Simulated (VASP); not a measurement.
Input of a VASP 6.6.1 run:

Contents of POSCAR:

```
Sb
1.0
   -1.8959232765      1.8959232765      1.8959232765
    1.8959232765     -1.8959232765      1.8959232765
    1.8959232765      1.8959232765     -1.8959232765
Sb
1
Direct
    0.0000000000      0.0000000000      0.0000000000
```

The input INCAR.step1:

```
ALGO = Normal ; EDIFF = 1E-5
ENCUT = 550 ; GGA = PE
GGA_COMPAT = False ; ISMEAR = -1
LASPH = True ; LCHARG = False
LREAL = False ; LWAVE = True
NBANDS = 8 ; NELM = 120
PREC = Accurate ; SIGMA = 0.05
```

The input INCAR.step2:

```
ALGO = Normal ; EDIFF = 1E-6
ENCUT = 550 ; GGA_COMPAT = False
ISIF = 2 ; ISMEAR = -1
ISTART = 1 ; LASPH = True
LCHARG = False ; LMIXTAU = True
LREAL = False ; LWAVE = False
METAGGA = R2SCAN ; NBANDS = 8
NELM = 120 ; PREC = Accurate
SIGMA = 0.05
```

The input KPOINTS:

```
k-points
0
Gamma
  17 17 17
```

Potentials or basis: VASP PAW PBE potentials, release 64 (Sb).

Launch:

```sh
$ cat potpaw_PBE.64/Sb/POTCAR > POTCAR
$ cp INCAR.step1 INCAR
$ mpirun -np 1 vasp_std > vasp.out
$ cp INCAR.step2 INCAR
$ mpirun -np 1 vasp_std > vasp.out
```

Question: Predict the band gap on the k mesh.

Answer: Zero (an odd number of electrons rules out a gap without spin polarisation).

Question: Estimate the pressure.

Answer: -0.8 GPa.

Caveat: the PAW data sets were made with another functional, which shifts forces and pressure a little; spin-orbit coupling is left out, which moves the levels of the heavy elements; an odd number of electrons without spin polarisation forces a metal; a magnetic or distorted state may lie lower.

Cost: the r2SCAN single point behind this took 99 s (wall time) on one MPI rank of Intel Xeon 8481C. The host was shared, so the time is rough.
